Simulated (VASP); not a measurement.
Wanted: the native input for a VASP 6.6.1 run.

```
Task                   : relaxation of cell and atoms
Functional             : PBE
Potentials or basis    : VASP PAW PBE potentials, release 64 (Ga_d, Sb)
Cutoff                 : 500 eV
k mesh                 : 3 × 3 × 3
Occupations            : gaussian, width 0.01 eV
Spin                   : no spin polarisation
Dipole correction      : no
Further INCAR settings : ALGO = Normal; EDIFF = 1e-07; IBRION = 2; EDIFFG = -0.02; NSW = 60; ISIF = 3
```

The structure of GaSb3 lies in POSCAR:

```
GaSb3
1.0
    5.4037921551      0.0000000000      0.0000000000
    0.0000000000      5.4037921551      0.0000000000
    0.0000000000      0.0000000000      5.4037921551
Ga Sb
1 3
Direct
    0.0000000000      0.0000000000      0.0000000000
    0.5000000000      0.0000000000      0.0000000000
    0.0000000000      0.0000000000      0.5000000000
    0.0000000000      0.5000000000      0.0000000000
```

The input as run:

INCAR

```
SYSTEM = GaSb3
  PREC = Accurate
  ENCUT = 500
  EDIFF = 1E-7
  ISMEAR = 0
  SIGMA = 0.01
  LREAL = .False.
  LASPH = .True.
  NELM = 120
  ALGO = Normal
  ISIF = 3
  LWAVE = .False.
  LCHARG = .False.
  GGA = PE
  IBRION = 2
  NSW = 60
  EDIFFG = -0.02
  GGA_COMPAT = .False.
  NELMIN = 4
```

KPOINTS

```
regular mesh
0
Gamma
  3 3 3
  0 0 0
```

Potentials or basis: VASP PAW PBE potentials, release 64 (Ga_d, Sb).

Command:

```sh
$ cat potpaw_PBE.64/Ga_d/POTCAR potpaw_PBE.64/Sb/POTCAR > POTCAR
$ mpirun -np 1 vasp_std > vasp.out
```

It gave:

```yaml
Relaxed_volume: 40.90 Å³/atom
Relaxed_cell: a = 5.469 Å, b = 5.469 Å, c = 5.469 Å, α = 90.00°, β = 90.00°, γ = 90.00°
Space_group_after_relaxing_to_0.1_Å: Pm-3m (No. 221)
Energy_gained_by_relaxing: 5.3 meV/atom
Ionic_steps: 3
Pressure_after_relaxing: 0.0 GPa
Band_gap_on_the_k_mesh: zero (bands 14 and 15 overlap by 0.60 eV)
```

Caveat: the k points lie up to 0.38 Å⁻¹ apart in the final cell, too coarse for converged energies and pressures of a metal; semilocal functionals underestimate gaps, and a narrow one can read as zero; spin-orbit coupling is left out, which moves the levels of the heavy elements.

It took 40 s on 1 thread of Intel Xeon 8481C (shared host), peak memory 0.24 GiB.
